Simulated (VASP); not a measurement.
Write the native input for VASP 6.6.1 that does the following.

| Property | Result |
| --- | --- |
| Task | single point |
| Functional | PBEsol |
| Potentials or basis | VASP PAW PBE potentials, release 64 (Al, N) |
| Cutoff | 520 eV |
| k mesh | 1 × 1 × 1 |
| Occupations | fermi-dirac, width 0.05 eV |
| Spin | no spin polarisation |
| Dipole correction | no |
| Further INCAR settings | LREAL = Auto; ALGO = Normal; EDIFF = 1e-06; NBANDS = 246 |

The structure of AlN lies in POSCAR:

```
AlN
1.0
    9.7151060000      0.0000000000      0.0000000000
    0.0000000000     11.2180380000      0.0000000000
    0.0000000000      0.0000000000     10.3657390000
Al N
48 48
Direct
    0.1571310000      0.0977350000      0.2189320000
    0.1571460000      0.0977240000      0.7189620000
    0.9919140000      0.3477710000      0.2185850000
    0.9919050000      0.3477590000      0.7185910000
    0.4952340000      0.0938450000      0.1498770000
    0.4952250000      0.0938240000      0.6498680000
    0.3198250000      0.3437950000      0.2193950000
    0.3198190000      0.3437750000      0.7193940000
    0.1585490000      0.5969740000      0.2192740000
    0.1585450000      0.5969790000      0.7192790000
    0.9915590000      0.8467250000      0.2190770000
    0.9915630000      0.8467100000      0.7190770000
    0.8217270000      0.0985820000      0.1507720000
    0.8217380000      0.0985740000      0.6507930000
    0.6549380000      0.3439280000      0.1499870000
    0.6549480000      0.3439220000      0.6500310000
    0.4925990000      0.5905760000      0.1511700000
    0.4926050000      0.5905610000      0.6511390000
    0.3273960000      0.8494300000      0.1511390000
    0.3273860000      0.8494060000      0.6511410000
    0.8268020000      0.5961110000      0.2186530000
    0.8267950000      0.5961230000      0.7186620000
    0.6629630000      0.8427130000      0.2200570000
    0.6629630000      0.8426660000      0.7200650000
    0.9950630000      0.1836870000      0.4679840000
    0.9950580000      0.1836950000      0.9679750000
    0.3211610000      0.1822890000      0.4690230000
    0.3211680000      0.1822800000      0.9690580000
    0.1591110000      0.4300960000      0.4691660000
    0.1590970000      0.4300760000      0.9691610000
    0.9925710000      0.6799350000      0.4691600000
    0.9925690000      0.6799340000      0.9691760000
    0.6587490000      0.1788960000      0.4004060000
    0.6587410000      0.1788710000      0.9003910000
    0.4970490000      0.4305540000      0.3996840000
    0.4970380000      0.4305490000      0.8996940000
    0.3211600000      0.6770490000      0.4677390000
    0.3211380000      0.6770310000      0.9677570000
    0.1525000000      0.9336000000      0.4684440000
    0.1525050000      0.9335840000      0.9684400000
    0.8296190000      0.4317330000      0.4689010000
    0.8296310000      0.4317210000      0.9688950000
    0.6638210000      0.6808470000      0.4687100000
    0.6638140000      0.6808330000      0.9687400000
    0.4865380000      0.9319160000      0.3995710000
    0.4865500000      0.9319130000      0.8995520000
    0.8237510000      0.9252090000      0.4686600000
    0.8237470000      0.9252040000      0.9686470000
    0.9954140000      0.1838520000      0.1590100000
    0.9954180000      0.1838230000      0.6590530000
    0.3211580000      0.1813380000      0.1581690000
    0.3211460000      0.1813420000      0.6581660000
    0.1588510000      0.4306340000      0.1585540000
    0.1588440000      0.4306240000      0.6585610000
    0.9928040000      0.6801240000      0.1593270000
    0.9928000000      0.6800990000      0.6593360000
    0.6578180000      0.1791330000      0.2121000000
    0.6578030000      0.1791190000      0.7121240000
    0.4963600000      0.4294040000      0.2120690000
    0.4963650000      0.4294200000      0.7120860000
    0.3214530000      0.6772790000      0.1612510000
    0.3214570000      0.6772680000      0.6612550000
    0.1520930000      0.9337280000      0.1587440000
    0.1520810000      0.9337300000      0.6587720000
    0.8294970000      0.4317370000      0.1582680000
    0.8294900000      0.4317270000      0.6583000000
    0.6638480000      0.6802390000      0.1586400000
    0.6638500000      0.6802180000      0.6586190000
    0.4879950000      0.9315330000      0.2117790000
    0.4880020000      0.9315320000      0.7117770000
    0.8243250000      0.9251610000      0.1590870000
    0.8243280000      0.9251250000      0.6591300000
    0.1575910000      0.0978810000      0.4074950000
    0.1576140000      0.0978780000      0.9074960000
    0.9922560000      0.3480840000      0.4079080000
    0.9922560000      0.3480810000      0.9079000000
    0.4955030000      0.0944520000      0.4609690000
    0.4955060000      0.0944410000      0.9609710000
    0.3204560000      0.3447340000      0.4080800000
    0.3204360000      0.3447200000      0.9080920000
    0.1574330000      0.5961390000      0.4085300000
    0.1574240000      0.5961360000      0.9085300000
    0.9915140000      0.8462890000      0.4085270000
    0.9915340000      0.8462840000      0.9085150000
    0.8221250000      0.0983990000      0.4596510000
    0.8221130000      0.0983880000      0.9596230000
    0.6551800000      0.3434960000      0.4614330000
    0.6551770000      0.3434750000      0.9614160000
    0.4928430000      0.5914680000      0.4601580000
    0.4928340000      0.5914540000      0.9602010000
    0.3270330000      0.8493130000      0.4600970000
    0.3270380000      0.8493000000      0.9600760000
    0.8268760000      0.5963030000      0.4079840000
    0.8268760000      0.5963020000      0.9079900000
    0.6617830000      0.8434440000      0.4079300000
    0.6617800000      0.8434100000      0.9079300000
```

These files were run (other wordings do the same):

INCAR

```
SYSTEM = AlN
ALGO     = Normal         ! electronic algorithm
EDIFF    = 1E-6           ! SCF threshold, eV
ENCUT    = 520            ! plane-wave cutoff, eV
GGA      = PS             ! functional
GGA_COMPAT= .False.      
ISIF     = 2              ! what is computed and relaxed
ISMEAR   = -1             ! smearing method
LASPH    = .True.         ! aspherical terms in the spheres
LCHARG   = .False.        ! write CHGCAR
LREAL    = Auto         
LWAVE    = .False.        ! write WAVECAR
NBANDS   = 246            ! bands
NELM     = 120            ! most SCF steps
PREC     = Accurate       ! precision mode
SIGMA    = 0.05           ! smearing width, eV
```

KPOINTS

```
k-points
0
Gamma
  1 1 1
  0 0 0
```

Potentials or basis: VASP PAW PBE potentials, release 64 (Al, N).

The run is started by

```console
$ cat potpaw_PBE.64/Al/POTCAR potpaw_PBE.64/N/POTCAR > POTCAR
$ mpirun -np 1 vasp_gam > vasp.out
```

Results of the run:

The pressure is -14.8 GPa, the largest force is 0.011 eV/Å and the band gap on the k mesh is 3.03 eV.

Caveat: the k points lie up to 0.65 Å⁻¹ apart; the PAW data sets were made with another functional, which shifts forces and pressure a little.

Run time: 5.9 min on 1 thread of Oxide Virtual Turin-like Processor, on a shared host, peak memory 0.86 GiB.
